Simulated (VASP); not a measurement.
# BaTe (Pm-3m) in VASP: further runs, part 2 of 2

VASP 6.6.1. The steps go on from the part before.

## Step 4: Single point, r2SCAN

Contents of POSCAR:

```
BaTe
1.0
    4.2448181592      0.0000000000      0.0000000000
    0.0000000000      4.2448181592      0.0000000000
    0.0000000000      0.0000000000      4.2448181592
Ba Te
1 1
Direct
    0.0000000000      0.0000000000      0.0000000000
    0.5000000000      0.5000000000      0.5000000000
```

Contents of INCAR.step1:

```
SYSTEM = BaTe
  PREC = Accurate
  ENCUT = 520
  ISMEAR = 0
  SIGMA = 0.01
  LREAL = .FALSE.
  LASPH = .TRUE.
  NELM = 60
  NBANDS = 15
  GGA = PE
  ALGO = Normal
  EDIFF = 1E-4
  LWAVE = .TRUE.
  LCHARG = .FALSE.
```

Contents of INCAR.step2:

```
SYSTEM = BaTe
  PREC = Accurate
  ENCUT = 520
  EDIFF = 1E-6
  ISMEAR = 0
  SIGMA = 0.01
  LREAL = .FALSE.
  LASPH = .TRUE.
  NELM = 60
  ALGO = Normal
  ISIF = 2
  LWAVE = .FALSE.
  LCHARG = .FALSE.
  METAGGA = R2SCAN
  LMIXTAU = .TRUE.
  NBANDS = 15
  ISTART = 1
```

Contents of KPOINTS:

```
regular mesh
0
G
  4 4 4
  0 0 0
```

Potentials or basis: VASP PAW PBE potentials, release 64 (Ba_sv, Te).

Started as:

```
> cat potpaw_PBE.64/Ba_sv/POTCAR potpaw_PBE.64/Te/POTCAR > POTCAR
> cp INCAR.step1 INCAR
> mpirun -np 1 vasp_std > vasp.out
> cp INCAR.step2 INCAR
> mpirun -np 1 vasp_std > vasp.out
```

OUTCAR:

```text
SYSTEM = BaTe
   PREC = Accurate
   ENCUT = 520
   EDIFF = 1E-6
   ISMEAR = 0
   LREAL = .FALSE.
   LASPH = .TRUE.
   NELM = 60
   ISIF = 2
   METAGGA = R2SCAN
   ISTART = 1

 ion  position               nearest neighbor table
   1  0.000  0.000  0.000-   2 3.68   2 3.68   2 3.68   2 3.68   2 3.68   2 3.68   2 3.68   2 3.68

   2  0.500  0.500  0.500-   1 3.68   1 3.68   1 3.68   1 3.68   1 3.68   1 3.68   1 3.68   1 3.68

  LATTYP: Found a simple cubic cell.
 ALAT       =     4.2448181592

  Lattice vectors:

 A1 = (   4.2448181592,   0.0000000000,   0.0000000000)
 A2 = (   0.0000000000,   4.2448181592,   0.0000000000)
 A3 = (   0.0000000000,   0.0000000000,   4.2448181592)

Analysis of symmetry for initial positions (statically):
=====================================================================
 Subroutine PRICEL returns:
 Original cell was already a primitive cell.

 Routine SETGRP: Setting up the symmetry group for a
 simple cubic supercell.

 Subroutine GETGRP returns: Found 48 space group operations
 (whereof 48 operations were pure point group operations)
 out of a pool of 48 trial point group operations.

The static configuration has the point symmetry O_h .

Analysis of symmetry for dynamics (positions and initial velocities):
=====================================================================
 Subroutine PRICEL returns:
 Original cell was already a primitive cell.

 Routine SETGRP: Setting up the symmetry group for a
 simple cubic supercell.

 Subroutine GETGRP returns: Found 48 space group operations
 (whereof 48 operations were pure point group operations)
 out of a pool of 48 trial point group operations.

The dynamic configuration has the point symmetry O_h .

 Subroutine INISYM returns: Found 48 space group operations
 (whereof 48 operations are pure point group operations),
 and found     1 'primitive' translations

[... 106 lines left out ...]
   AEXX    =    0.0000 exact exchange contribution
   IVDW    =     0    specifies the selected vdW correction
   LEPSILON=     F    determine dielectric tensor
   LRPA    =     F    only Hartree local field effects (RPA)
 non-spin polarized calculation
 Gauss-broadening in eV      SIGMA  =   0.01
  energy-cutoff  :      520.00
  volume of cell :       76.49
 maximum number of plane-waves:      2103
 NGX is ok and might be reduce to    32

 number of electron      15.9999999 magnetization

 Free energy of the ion-electron system (eV)
  ---------------------------------------------------
  ext. energy  EPLUGINS =         0.00000000
  ---------------------------------------------------
  free energy    TOTEN  =       -55.64518277 eV

  energy without entropy =      -55.64518277  energy(sigma->0) =      -55.64518277

 E-fermi :   3.8106     XC(G=0):  -9.2267

 val. band max:        3.7642240998   @ k =   0.5000   0.5000   0.0000
 cond. band min:       4.8516019345   @ k =   0.0000   0.0000   0.0000
 fundamental gap:      1.0873778347
 Fermi energy:         3.8106341910

 k-point     1 :       0.0000    0.0000    0.0000
  band No.  band energies     occupation
      1     -25.2508      2.00000
      2      -9.8629      2.00000
      3      -9.8629      2.00000
      4      -9.8629      2.00000
      5      -6.9477      2.00000
      6       3.3826      2.00000
      7       3.3826      2.00000
      8       3.3826      2.00000
      9       4.8516      0.00000
     10       4.8516      0.00000
     11       6.9700      0.00000
     12       8.7593      0.00000
     13       8.7593      0.00000
     14       8.7593      0.00000
[... 149 lines left out ...]
      2     -10.1337      2.00000
      3     -10.1337      2.00000
      4     -10.1337      2.00000
      5      -5.9247      2.00000
      6       0.7749      2.00000
      7       0.7749      2.00000
      8       0.7749      2.00000
      9       9.0309      0.00000
     10       9.0309      0.00000
     11       9.0309      0.00000
     12      10.5630      0.00000
     13      10.5684      0.00000
     14      10.6193      0.00000
     15      10.6193      0.00000

------------------------ aborting loop because EDIFF is reached ----------------------------------------

  FORCE on cell =-STRESS in cart. coord.  units (eV):
  Direction    XX          YY          ZZ          XY          YZ          ZX
  --------------------------------------------------------------------------------------
  -------------------------------------------------------------------------------------
  Total        0.2637781      0.2637781      0.2637781     -0.0000000      0.0000000      0.0000000
  in kB        5.5255056      5.5255056      5.5255056     -0.0000000      0.0000000      0.0000000
  external PRESSURE =       5.5255056 kB  Pullay stress =       0.0000000 kB

 VOLUME and BASIS-vectors are now :
 -----------------------------------------------------------------------------
  energy-cutoff  :      520.00
  volume of cell :       76.49
      direct lattice vectors                 reciprocal lattice vectors
     4.244818159  0.000000000  0.000000000     0.235581352  0.000000000  0.000000000
     0.000000000  4.244818159  0.000000000     0.000000000  0.235581352  0.000000000
     0.000000000  0.000000000  4.244818159     0.000000000  0.000000000  0.235581352

 POSITION                                       TOTAL-FORCE (eV/Angst)
 -----------------------------------------------------------------------------------
      0.00000      0.00000      0.00000         0.000000      0.000000      0.000000
      2.12241      2.12241      2.12241         0.000000      0.000000      0.000000
 -----------------------------------------------------------------------------------
    total drift:                                0.000000      0.000000     -0.000000

  FREE ENERGIE OF THE ION-ELECTRON SYSTEM (eV)
  ---------------------------------------------------
  free  energy   TOTEN  =       -55.6451827699 eV

  energy  without entropy=      -55.6451827699  energy(sigma->0) =      -55.64518277
```

OUTCAR.step1:

```text
SYSTEM = BaTe
   PREC = Accurate
   ENCUT = 520
   ISMEAR = 0
   LREAL = .FALSE.
   LASPH = .TRUE.
[... 386 lines left out ...]
      0.00000      0.00000      0.00000         0.000000      0.000000      0.000000
      2.12241      2.12241      2.12241         0.000000      0.000000      0.000000
 -----------------------------------------------------------------------------------
    total drift:                                0.000000      0.000000     -0.000000

  FREE ENERGIE OF THE ION-ELECTRON SYSTEM (eV)
  ---------------------------------------------------
  free  energy   TOTEN  =        -8.2511108022 eV

  energy  without entropy=       -8.2511108022  energy(sigma->0) =       -8.25111080
```

OSZICAR.step1:

```text
N       E                     dE             d eps       ncg     rms          rms(c)
DAV:   1     0.740644630195E+02    0.74064E+02   -0.64499E+03   300   0.903E+02
DAV:   2    -0.405436796124E+01   -0.78119E+02   -0.71657E+02   398   0.160E+02
DAV:   3    -0.829111881653E+01   -0.42368E+01   -0.42073E+01   422   0.368E+01
DAV:   4    -0.835739064329E+01   -0.66272E-01   -0.66252E-01   402   0.473E+00
DAV:   5    -0.835853501024E+01   -0.11444E-02   -0.11444E-02   373   0.532E-01    0.366E+00
DAV:   6    -0.824997004195E+01    0.10856E+00   -0.10070E-01   363   0.188E+00    0.234E+00
DAV:   7    -0.824653625493E+01    0.34338E-02   -0.10203E-01   370   0.199E+00    0.752E-01
DAV:   8    -0.825100326683E+01   -0.44670E-02   -0.19991E-02   328   0.849E-01    0.206E-01
DAV:   9    -0.825097050346E+01    0.32763E-04   -0.11746E-03   342   0.198E-01    0.102E-01
DAV:  10    -0.825110924089E+01   -0.13874E-03   -0.47109E-04   321   0.159E-01    0.275E-02
DAV:  11    -0.825111080216E+01   -0.15613E-05   -0.36918E-05   199   0.366E-02
   1 F= -.82511108E+01 E0= -.82511108E+01  d E =-.334412E-18
```

Run time: 40 s. Hardware: 1 thread of Intel Xeon Platinum 8259CL at 2.50GHz (Skylake/Cascade Lake), shared host; peak memory 0.19 GiB.

Results:

- Free energy: -55.6452 eV
- Pressure: 0.6 GPa
- Band gap on the k mesh: 1.09 eV (least direct gap 1.37 eV)

Levels at points of the mesh, in eV from the valence-band top:
```
           k point  band 4  band 5  band 6  band 7  band 8  band 9  band 10  band 11  band 12  band 13
(0.00, 0.00, 0.00)  -13.63  -10.71   -0.38   -0.38   -0.38    1.09     1.09     3.21     5.00     5.00
(0.50, 0.00, 0.00)  -13.57   -9.90   -3.43   -0.88   -0.88    1.92     5.31     5.38     5.43     5.67
(0.50, 0.50, 0.00)  -13.54  -10.11   -2.11   -2.11    0.00    1.37     3.04     3.30     3.30     6.65
(0.50, 0.50, 0.50)  -13.90   -9.69   -2.99   -2.99   -2.99    5.27     5.27     5.27     6.80     6.80
```

Caveat: the structure was generated, so it needn't be the stable form of BaTe; the PAW data sets were made with another functional, which shifts forces and pressure a little; spin-orbit coupling is left out, which moves the levels of the heavy elements. A k mesh can miss the band edges.

## Step 5: Single point, PBE0

POSCAR is that of step 4.

Contents of INCAR.step1:

```
SYSTEM = BaTe
  PREC = Accurate
  ENCUT = 520
  EDIFF = 1E-5
  ISMEAR = 0
  SIGMA = 0.01
  LREAL = .FALSE.
  LASPH = .TRUE.
  NELM = 100
  ALGO = Normal
  ISIF = 2
  LWAVE = .TRUE.
  GGA = PE
  NBANDS = 15
```

Contents of INCAR.step2:

```
SYSTEM = BaTe
  PREC = Accurate
  ENCUT = 520
  EDIFF = 1E-6
  ISMEAR = 0
  SIGMA = 0.01
  LREAL = .FALSE.
  LASPH = .TRUE.
  NELM = 100
  ALGO = Normal
  ISIF = 2
  LWAVE = .FALSE.
  LCHARG = .TRUE.
  GGA = PE
  LHFCALC = .TRUE.
  AEXX = 0.25
  PRECFOCK = Normal
  LELF = .TRUE.
  LVHAR = .TRUE.
  ISTART = 1
  NBANDS = 15
```

Contents of KPOINTS:

```
Automatic mesh
0
G
  4 4 4
  0 0 0
```

Potentials or basis: VASP PAW PBE potentials, release 64 (Ba_sv, Te).

Started as:

```
> cat potpaw_PBE.64/Ba_sv/POTCAR potpaw_PBE.64/Te/POTCAR > POTCAR
> cp INCAR.step1 INCAR
> mpirun -np 1 vasp_std > vasp.out
> cp INCAR.step2 INCAR
> mpirun -np 1 vasp_std > vasp.out
```

OUTCAR:

```text
SYSTEM = BaTe
   PREC = Accurate
   ENCUT = 520
   EDIFF = 1E-6
   ISMEAR = 0
   LREAL = .FALSE.
   LASPH = .TRUE.
   NELM = 100
   ISIF = 2
   GGA = PE
   LHFCALC = .TRUE.
   AEXX = 0.25
   PRECFOCK = Normal
   ISTART = 1

 ion  position               nearest neighbor table
   1  0.000  0.000  0.000-   2 3.68   2 3.68   2 3.68   2 3.68   2 3.68   2 3.68   2 3.68   2 3.68

   2  0.500  0.500  0.500-   1 3.68   1 3.68   1 3.68   1 3.68   1 3.68   1 3.68   1 3.68   1 3.68

  LATTYP: Found a simple cubic cell.
 ALAT       =     4.2448181592

  Lattice vectors:

 A1 = (   4.2448181592,   0.0000000000,   0.0000000000)
 A2 = (   0.0000000000,   4.2448181592,   0.0000000000)
 A3 = (   0.0000000000,   0.0000000000,   4.2448181592)

Analysis of symmetry for initial positions (statically):
=====================================================================
 Subroutine PRICEL returns:
 Original cell was already a primitive cell.

 Routine SETGRP: Setting up the symmetry group for a
 simple cubic supercell.

 Subroutine GETGRP returns: Found 48 space group operations
 (whereof 48 operations were pure point group operations)
 out of a pool of 48 trial point group operations.

The static configuration has the point symmetry O_h .

Analysis of symmetry for dynamics (positions and initial velocities):
=====================================================================
 Subroutine PRICEL returns:
 Original cell was already a primitive cell.

 Routine SETGRP: Setting up the symmetry group for a
 simple cubic supercell.

 Subroutine GETGRP returns: Found 48 space group operations
 (whereof 48 operations were pure point group operations)
 out of a pool of 48 trial point group operations.

The dynamic configuration has the point symmetry O_h .

 Subroutine INISYM returns: Found 48 space group operations
 (whereof 48 operations are pure point group operations),
 and found     1 'primitive' translations
[... 115 lines left out ...]
   ENCUTFOCK=  -1.0 apply spherical cutoff to Coloumb kernel
   IVDW    =     0    specifies the selected vdW correction
   LEPSILON=     F    determine dielectric tensor
   LRPA    =     F    only Hartree local field effects (RPA)
 non-spin polarized calculation
 Gauss-broadening in eV      SIGMA  =   0.01
  energy-cutoff  :      520.00
  volume of cell :       76.49
 maximum number of plane-waves:      2103
 NGX is ok and might be reduce to    32

 number of electron      15.9999999 magnetization

 Free energy of the ion-electron system (eV)
  ---------------------------------------------------
  ext. energy  EPLUGINS =         0.00000000
  ---------------------------------------------------
  free energy    TOTEN  =       -10.00412066 eV

  energy without entropy =      -10.00412066  energy(sigma->0) =      -10.00412066

 E-fermi :   3.1886     XC(G=0):  -6.9960

 val. band max:        3.1356449651   @ k =   0.5000   0.5000   0.0000
 cond. band min:       5.2580428360   @ k =   0.0000   0.0000   0.0000
 fundamental gap:      2.1223978709
 Fermi energy:         3.1885927957

 k-point     1 :       0.0000    0.0000    0.0000
  band No.  band energies     occupation
      1     -27.0775      2.00000
      2     -11.0382      2.00000
      3     -11.0382      2.00000
      4     -11.0382      2.00000
      5      -8.2872      2.00000
      6       2.6975      2.00000
      7       2.6975      2.00000
      8       2.6975      2.00000
      9       5.2580      0.00000
     10       5.2580      0.00000
     11       6.9375      0.00000
     12       9.3426      0.00000
     13       9.3426      0.00000
     14       9.3426      0.00000
[... 149 lines left out ...]
      2     -11.3238      2.00000
      3     -11.3238      2.00000
      4     -11.3238      2.00000
      5      -7.1869      2.00000
      6      -0.1300      2.00000
      7      -0.1300      2.00000
      8      -0.1300      2.00000
      9       9.3637      0.00000
     10       9.3637      0.00000
     11       9.3637      0.00000
     12      11.2891      0.00000
     13      11.2891      0.00000
     14      11.2896      0.00000
     15      11.3762      0.00000

------------------------ aborting loop because EDIFF is reached ----------------------------------------

  FORCE on cell =-STRESS in cart. coord.  units (eV):
  Direction    XX          YY          ZZ          XY          YZ          ZX
  --------------------------------------------------------------------------------------
  -------------------------------------------------------------------------------------
  Total       -0.0322281     -0.0322281     -0.0322281      0.0000000      0.0000000     -0.0000000
  in kB       -0.6750997     -0.6750997     -0.6750997      0.0000000      0.0000000     -0.0000000
  external PRESSURE =      -0.6750997 kB  Pullay stress =       0.0000000 kB

 VOLUME and BASIS-vectors are now :
 -----------------------------------------------------------------------------
  energy-cutoff  :      520.00
  volume of cell :       76.49
      direct lattice vectors                 reciprocal lattice vectors
     4.244818159  0.000000000  0.000000000     0.235581352  0.000000000  0.000000000
     0.000000000  4.244818159  0.000000000     0.000000000  0.235581352  0.000000000
     0.000000000  0.000000000  4.244818159     0.000000000  0.000000000  0.235581352

 POSITION                                       TOTAL-FORCE (eV/Angst)
 -----------------------------------------------------------------------------------
      0.00000      0.00000      0.00000         0.000000      0.000000      0.000000
      2.12241      2.12241      2.12241         0.000000      0.000000      0.000000
 -----------------------------------------------------------------------------------
    total drift:                                0.000000     -0.000000     -0.000000

  FREE ENERGIE OF THE ION-ELECTRON SYSTEM (eV)
  ---------------------------------------------------
  free  energy   TOTEN  =       -10.0041206610 eV

  energy  without entropy=      -10.0041206610  energy(sigma->0) =      -10.00412066
```

Wall time 7 min (1 thread of Intel Xeon Platinum 8259CL at 2.50GHz (Skylake/Cascade Lake), shared host); peak memory 0.19 GiB.

Results:

- Free energy: -10.0041 eV
- Pressure: -0.1 GPa
- Band gap on the k mesh: 2.12 eV (least direct gap 2.33 eV)

Caveat: the structure was generated, so it needn't be the stable form of BaTe; the PAW data sets were made with another functional, which shifts forces and pressure a little; spin-orbit coupling is left out, which moves the levels of the heavy elements. A k mesh can miss the band edges.

## Step 6: The runs side by side

```tsv
level	grid for exact exchange (PRECFOCK)	share of exact exchange	gap on the mesh (eV)	pressure (GPa)
PBE	-	-	0.74	0.6
r2SCAN	-	-	1.09	0.6
PBE0	Normal	0.25	2.12	-0.1
```

Alike in all rows: task single point; potentials or basis VASP PAW PBE potentials, release 64 (Ba_sv, Te); no spin polarisation; cell as given; k mesh 4 × 4 × 4; cutoff (eV) 520; smearing gaussian 0.01 eV.

On the cell as given the gap runs from 0.74 eV (PBE) to 2.12 eV (PBE0). The pressure there spans -0.1 GPa (PBE0) to 0.6 GPa (PBE); a positive pressure means that this level wants a larger cell, a negative one a smaller.

Caveats: the structure was generated, so it needn't be the stable form of BaTe; spin-orbit coupling is left out, which moves the levels of the heavy elements; the PAW data sets were made with another functional, which shifts forces and pressure a little (at least some runs); semilocal functionals underestimate gaps, and a narrow one can read as zero (at least some runs).

Absolute energies hang on the potentials; compare differences alone.
